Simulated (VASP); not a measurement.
Write the native input for VASP 6.6.1 that does the following.

- Task: single point
- Functional: PBEsol
- Potentials or basis: VASP PAW PBE potentials, release 64 (Al, Ru_pv)
- Cutoff: 520 eV
- k mesh: 16 × 16 × 8
- Occupations: gaussian, width 0.15 eV
- Spin: no spin polarisation
- Dipole correction: no
- Further INCAR settings: ALGO = Fast; EDIFF = 1e-07; NBANDS = 25

The structure of AlRu lies in POSCAR:

```
AlRu
1.0
    2.9763250904      0.0000000000      0.0000000000
    0.0000000000      2.9763250904      0.0000000000
    0.0000000000      0.0000000000      5.9526501809
Al Ru
2 2
Direct
    0.0000000000      0.0000000000     -0.0049053781
    0.0000000000      0.0000000000      0.5049053781
    0.4793033361      0.5000000000      0.2500000000
    0.5206966639      0.5000000000      0.7500000000
```

This cell differs from its parent crystal: atoms displaced along several vibrational modes.

These files were run (other wordings do the same):

INCAR

```
SYSTEM = AlRu
PREC = Accurate ; ENCUT = 520
EDIFF = 1E-7 ; ISMEAR = 0
SIGMA = 0.15 ; LREAL = .False.
LASPH = .True. ; NELM = 60
ALGO = Fast ; ISIF = 2
LWAVE = .False. ; LCHARG = .False.
GGA = PS ; NBANDS = 25
```

KPOINTS

```
Automatic mesh
0
Gamma
  16 16 8
  0 0 0
```

Potentials or basis: VASP PAW PBE potentials, release 64 (Al, Ru_pv).

Command:

```console
$ cat potpaw_PBE.64/Al/POTCAR potpaw_PBE.64/Ru_pv/POTCAR > POTCAR
$ mpirun -np 1 vasp_std > vasp.out
```

Results of the run:

- Pressure: 0.6 GPa
- Largest force: 0.662 eV/Å
- Band gap on the k mesh: zero (bands 17 and 18 overlap by 2.97 eV)

Caveat: the cell differs from its parent crystal (atoms displaced along several vibrational modes); the PAW data sets were made with another functional, which shifts forces and pressure a little.

Run time: 6.6 min on 1 thread of Intel(R) Xeon(R) Platinum 8488C (Sapphire Rapids) (shared host), peak memory 0.51 GiB.
